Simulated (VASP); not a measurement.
Input of a VASP 6.6.1 run:

File INCAR:

```
SYSTEM = Ge
PREC = Accurate
ENCUT = 600
EDIFF = 1E-8
ISMEAR = -1
SIGMA = 0.05
LREAL = .False.
LASPH = .True.
NELM = 100
ALGO = Normal
ISIF = 3
LWAVE = .False.
LCHARG = .False.
GGA = CA
NBANDS = 13
IBRION = 6
NFREE = 2
POTIM = 0.015
NSW = 1
```

File KPOINTS:

```
regular mesh
0
Gamma
  8 8 7
  0 0 0
```

Contents of POSCAR:

```
Ge
1.0
    1.3971490000     -2.6005160000      0.0000000000
    1.3971490000      2.6005160000      0.0000000000
    0.0000000000      0.0000000000      2.6982310000
Ge
1
Direct
    0.5000000000      0.5000000000      0.0000000000
```

Potentials or basis: VASP PAW LDA potentials, release 64 (Ge_d).

Run with:

```console
$ cat potpaw_LDA.64/Ge_d/POTCAR > POTCAR
$ mpirun -np 1 vasp_std > vasp.out
```

Estimate the Voigt bulk modulus.

53 GPa.

Elastic tensor in Voigt notation (GPa, in the Cartesian axes of the cell as first typed):
```
 67  18  77   0   0   0
 18  89   2   0   0   0
 77   2 125   0   0   0
  0   0   0  19   0   0
  0   0   0   0   5   0
  0   0   0   0   0  26
```

Note on the elastic constants: the pressures along x, y and z are −4.1, −7.8 and −4.9 GPa, from OUTCAR's first "in kB" line. With IBRION = 6, VASP's tables follow a convention in which the nine constants of the upper-left block (C11, C12, …, C33) lack the cell's pressure, while stability, moduli and sound speeds follow from the slopes of stress against strain, which include it. So each of those nine had the mean of the pressures along its two axes added, and the others, such as C44, are unchanged. For a stress that isn't hydrostatic this is approximate, and the constants may still be off by about 3.7 GPa. That makes C11 67 GPa in place of 71, and the Voigt bulk modulus 53 GPa in place of 58.

Caveat: the cell is under stress, which shifts elastic constants.

Timing: the LDA elastic-constant run behind this took 4.9 min on one MPI rank of Intel Xeon 8259CL. The host was shared with other jobs.
